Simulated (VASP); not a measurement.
CaAl2Ge2, 5 atoms in the cell. The structure is trigonal, space group P-3m1 (No. 164). Conventional cell: a = 4.171 Å, b = 4.171 Å, c = 7.141 Å, α = 90.00°, β = 90.00°, γ = 120.00°. Within 4.0 Å of Ca (site symmetry -3m) lie 6 Ge at 3.05 Å and 6 Al at 3.59 Å. Al (site symmetry 3m) has 4 Ge at 2.53 to 2.62 Å and 3 Al at 3.02 Å within 3.3 Å. Ge (site symmetry 3m) has 4 Al at 2.53 to 2.62 Å and 3 Ca at 3.05 Å within 3.3 Å. 

- Program: VASP 6.6.1
- Task: single point
- Functional: r2SCAN
- Potentials or basis: VASP PAW PBE potentials, release 64 (Ca_sv, Al, Ge_d)
- Cutoff: 550 eV
- k mesh: 7 × 7 × 4
- Occupations: fermi-dirac, width 0.05 eV
- Spin: no spin polarisation
- Dipole correction: no
- Further INCAR settings: ALGO = Normal; EDIFF = 1e-06; NBANDS = 30

Potentials or basis: VASP PAW PBE potentials, release 64 (Ca_sv, Al, Ge_d).

Launch:

```console
$ cat potpaw_PBE.64/Ca_sv/POTCAR potpaw_PBE.64/Al/POTCAR potpaw_PBE.64/Ge_d/POTCAR > POTCAR
$ cp INCAR.step1 INCAR
$ mpirun -np 1 vasp_std > vasp.out
$ cp INCAR.step2 INCAR
$ mpirun -np 1 vasp_std > vasp.out
```

Hardware: 1 thread of Intel(R) Xeon(R) Processor (Emerald Rapids) (shared host).

Problem. How long does it take, and how much memory?

Solution. Wall time 4.3 min on 1 thread of Intel(R) Xeon(R) Processor (Emerald Rapids) (shared host), peak memory 0.3 GiB. Counts: k points 28.
